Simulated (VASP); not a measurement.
Input of a VASP 6.6.1 run:

File INCAR:

```
SYSTEM = MgTi7O15
PREC = Accurate ; ENCUT = 520
EDIFF = 1E-6 ; ISMEAR = -1
SIGMA = 0.01 ; LREAL = .FALSE.
LASPH = .TRUE. ; NELM = 120
ALGO = Normal ; ISIF = 2
LWAVE = .FALSE. ; LCHARG = .FALSE.
GGA = PE ; NBANDS = 105
GGA_COMPAT = .FALSE.
```

Contents of KPOINTS:

```
regular mesh
0
G
  1 1 1
  0 0 0
```

The input POSCAR:

```
MgTi7O15
1.0
    4.6435389800      4.6435389800      0.0000000000
   -4.6435389800      4.6435389800      0.0000000000
    0.0000000000      0.0000000000      5.9273749100
Ti Mg O
7 1 15
Direct
    0.0001403060      0.5030243034     -0.0342322923
    0.4998849312      0.0539271008     -0.0176223542
   -0.0000560622     -0.0053973201      0.2111177903
    0.0001309954      0.5038115255      0.4531661995
    0.5000072246     -0.0255697031      0.4727579701
   -0.0001045373      0.0026034788      0.7149838314
    0.5001242890      0.4619825480      0.7114025773
    0.5001410056      0.4991377597      0.2611090540
    0.1991092585      0.5167209171      0.2524484779
    0.6981724180     -0.0198328694      0.2593240127
   -0.0000459652      0.2072053955      0.0283755455
    0.0001611221      0.7999066357      0.0031875406
    0.5000540159      0.3250364477     -0.0007593926
    0.3018003373     -0.0195266236      0.2593856005
    0.8011324553      0.5168143748      0.2525298018
    0.2096175313      0.4988292930      0.7675246938
    0.7018370371      0.0037524161      0.7825326951
   -0.0000811099      0.2054662498      0.5121404738
    0.5000630237      0.6981400484      0.5406333752
    0.0000807873      0.7988625190      0.5189321559
    0.5002369769      0.2772215093      0.4986429622
    0.2981076731      0.0039288584      0.7823615890
    0.7905058607      0.4989870611      0.7677343334
```

Potentials or basis: VASP PAW PBE potentials, release 64 (Ti_sv, Mg, O).

Launch:

```sh
$ cat potpaw_PBE.64/Ti_sv/POTCAR potpaw_PBE.64/Mg/POTCAR potpaw_PBE.64/O/POTCAR > POTCAR
$ mpirun -np 1 vasp_gam > vasp.out
```

Predict the largest force.

0.146 eV/Å.

What does it give for the pressure?

7.5 GPa.

Stress tensor (GPa, compression positive):
```
 5.47 -2.74 -0.26
-2.74  5.48  0.27
-0.26  0.27 11.69
```

Caveat: the k points lie up to 1.06 Å⁻¹ apart, too coarse for converged energies, forces and pressures.

Run time: the PBE single point behind this (23 atoms in its input) needed 65 s (wall time) on one MPI rank of Intel Xeon 8481C. The host was shared, so the time is rough.
